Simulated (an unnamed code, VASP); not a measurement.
Hg: VASP beside the unnamed code

INCAR

```
PREC = Accurate
ENCUT = 600
EDIFF = 1E-6
ISMEAR = -1
SIGMA = 0.05
LREAL = False
LASPH = True
NELM = 80
ALGO = Normal
ISIF = 3
LWAVE = False
LCHARG = False
GGA = PS
IBRION = 2
NSW = 60
EDIFFG = -0.01
```

KPOINTS

```
Automatic mesh
0
Gamma
  9 9 5
```

POSCAR

```
Hg
1.0
    3.4618096384      0.0000000000      0.0000000000
   -1.7309048192      2.9980150899      0.0000000000
    0.0000000000      0.0000000000      5.4875482800
Hg
2
Direct
    0.3333333333      0.6666666667      0.2500000000
    0.6666666667      0.3333333333      0.7500000000
```

The input input.yaml:

```yaml
crystal:
  lattice:
    - [3.4618096384, 0.0, 0.0]
    - [-1.7309048192, 2.9980150899, 0.0]
    - [0.0, 0.0, 5.48754828]
  atoms:
    - { symbol: Hg, position: [0.3333333333, 0.6666666667, 0.25] }
    - { symbol: Hg, position: [0.6666666667, 0.3333333333, 0.75] }
hamiltonian:
  xc: pbesol
  pseudopotentials: { kind: paw }
kpoints:
  mp_grid: { grid: [9, 9, 5] }
scf:
  occupations: { method: fermi_dirac, width: 0.05 }
output:
  forces: true
  stress: true
  eigenvalues: true
relax:
  f_tol: 0.01
  max_steps: 40
  cell: { stress_tol: 0.05 }
```

Alike in both runs: task relaxation of cell and atoms; functional PBEsol; k mesh 9 × 9 × 5; occupations fermi-dirac, width 0.05 eV; no spin polarisation.

|  | VASP | unnamed code |
| --- | --- | --- |
| version | VASP 6.6.1 | unnamed code |
| potentials or method | VASP PAW PBE potentials, release 64 (Hg) | unnamed-code PAW |
| plane-wave cutoff (eV) | 600 | 420 |
| valence electrons in the cell | 24 | 40 |

|  | VASP | unnamed code | unnamed code less VASP |
| --- | --- | --- | --- |
| gap on the k mesh at the Fermi level, each at its own relaxed structure (eV) | none | none | - |
| relaxed volume (Å³/atom) | 23.90 | 23.61 | -0.292 |
| relaxed length of the cell vector where the two differ most in proportion (Å) | 3.237 | 3.221 | -0.0160 |

VASP's potentials were made for PBE, not for PBEsol. A gap of «none» marks a metal or a gap that the smearing closes. VASP's potentials hold 24 valence electrons a cell and the unnamed code's 40, so a difference there can come from the potentials and not from the codes.

Spin-orbit coupling is off throughout. Noted on VASP's run: the volume moved by over 15 %. Noted on the unnamed code's run: the volume moved by over 15 %; the plane-wave basis is chosen anew once the cell has moved, so the energies of steps on either side of that aren't comparable.

Run times:

- unnamed code: 5.5 s of wall time on 2 threads of an Arm Neoverse V2, started by `dft run input.yaml --threads 2 --pin off --max-ram 5632MiB --backend cpu --events-out ev --progress --plain --runs-dir out`.

Each run was timed once on a shared host, so it is rough. The unnamed code's time covers its whole relaxation, of 6 steps. The unnamed code was a development build. These times show the scale of the cost.
